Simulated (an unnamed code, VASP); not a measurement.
# One calculation of ZnSn2N2, two programs

```
Zn Sn N
1.0
     4.65558    0.00000    0.00000
    -2.32779    4.03185    0.00000
     0.00000    0.00000    4.62416
Zn Sn N
1 2 2
Direct
  0.00000 0.00000 0.00000
  0.33333 0.66667 0.50000
  0.66667 0.33333 0.50000
  0.33333 0.66667 0.00000
  0.66667 0.33333 0.00000
```

Alike in both runs: functional PBE; k mesh 12 × 12 × 8; occupations gaussian, width 0.1 eV; no spin polarisation.

The unnamed code relaxed the structure, and its values are those at the end. VASP's run is a single point on that final structure, the one shown.

```csv
,VASP,unnamed code
version,VASP 6.6.1,unnamed code
potentials or method,"VASP PAW PBE potentials, release 64 (Zn, Sn_d, N)","scalar-relativistic, plane waves, PAW"
plane-wave cutoff (eV),520,420
valence electrons in the cell,50,50
```

|  | VASP | unnamed code | unnamed code less VASP |
| --- | --- | --- | --- |
| gap on the k mesh at the Fermi level (eV) | none | none | - |
| pressure (GPa) | 0.0 | 0.0 | 0.00 |

A gap of «none» marks a metal or a gap that the smearing closes.

Run times:

|  | unnamed code | VASP |
| --- | --- | --- |
| wall time | 142 s | not given |
| run on | 1 thread | 1 core |
| processor | Arm Neoverse V1 | Intel Xeon 8259CL |
| launch command | `dft run input.yaml --threads 1 --pin off --max-ram 2560MiB --backend cpu --events-out ev --progress --plain --runs-dir out` | `mpirun -np 1 vasp_std > vasp.out` |

Each time is that of a single run on a host shared with other jobs, which can slow it. The unnamed code's time covers its whole relaxation, of 8 steps. The unnamed code was a development build. These times show the scale of the cost.
